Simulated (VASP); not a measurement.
# Ti2Te: single point with PBE

Ti2Te:

```
Te Ti
1.0
     3.39882    0.00000    0.00000
    -1.69941    2.94346    0.00000
     0.00000    0.00000    6.02547
Te Ti
1 2
Direct
  0.00000 0.00000 0.00000
  0.33333 0.66667 0.33282
  0.66667 0.33333 0.66718
```

```
Program                : VASP 6.6.1
Task                   : single point
Functional             : PBE
Potentials or basis    : VASP PAW PBE potentials, release 64 (Te, Ti_sv)
Cutoff                 : 500 eV
k mesh                 : 8 × 8 × 4
Occupations            : fermi-dirac, width 0.1 eV
Spin                   : no spin polarisation
Dipole correction      : no
Further INCAR settings : ALGO = Normal; EDIFF = 1e-06; NBANDS = 22
```

```yaml
Pressure: 1.9 GPa
Largest_force: 0.036 eV/Å
Band_gap_on_the_k_mesh: zero (bands 15 and 16 overlap by 0.17 eV)
```

Forces on the atoms (eV/Å):
```
Te   0.000  0.000  0.000
Ti   0.000  0.000  0.036
Ti   0.000  0.000 -0.036
```

Stress tensor (GPa, compression positive):
```
1.70 0.00 0.00
0.00 1.70 0.00
0.00 0.00 2.25
```

Levels at points of the mesh, in eV from the Fermi level:
```csv
k point,band 13,band 14,band 15,band 16,band 17,band 18
"(0.00, 0.00, 0.00)",-0.46,-0.46,-0.05,-0.05,0.77,0.77
"(0.50, 0.00, 0.00)",-1.97,-0.98,-0.33,1.03,1.44,1.57
"(0.00, 0.00, 0.50)",-0.95,-0.65,0.12,0.12,1.27,1.57
"(0.50, 0.00, 0.50)",-1.69,-1.23,-0.79,0.07,0.50,1.14
```

It took 38 s on 1 thread of Intel Xeon 8481C (shared host), peak memory 0.2 GiB.

Caveat: spin-orbit coupling is left out, which moves the levels of the heavy elements.
